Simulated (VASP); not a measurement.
AlAs, 4 atoms in the cell. The cell holds a slab with vacuum, 4 atoms: a = 4.038 Å, b = 4.038 Å, c = 18.417 Å, α = 90.00°, β = 90.00°, γ = 120.00°.  This cell differs from its parent crystal: layers slid over each other.

- Program: VASP 6.6.1
- Task: single point
- Functional: PBE
- Dispersion: D3(BJ)
- Potentials or basis: VASP PAW PBE potentials, release 64 (Al, As)
- Cutoff: 400 eV
- k mesh: 9 × 9 × 1
- Occupations: gaussian, width 0.05 eV
- Spin: no spin polarisation
- Dipole correction: yes
- Further INCAR settings: ALGO = Normal; EDIFF = 1e-06; NBANDS = 16; NELMDL = -8

Potentials or basis: VASP PAW PBE potentials, release 64 (Al, As).

Launch:

```bash
$ cat potpaw_PBE.64/Al/POTCAR potpaw_PBE.64/As/POTCAR > POTCAR
$ mpirun -np 1 vasp_std > vasp.out
```

Hardware: 1 thread of Intel(R) Xeon(R) Processor (Emerald Rapids), with other jobs on the host.

**Question.** How long does it take, and how much memory?

**Answer.** It took 120 s on 1 thread of Intel(R) Xeon(R) Processor (Emerald Rapids) (shared host), peak memory 0.32 GiB. Counts: scf iterations 23, k points 25.
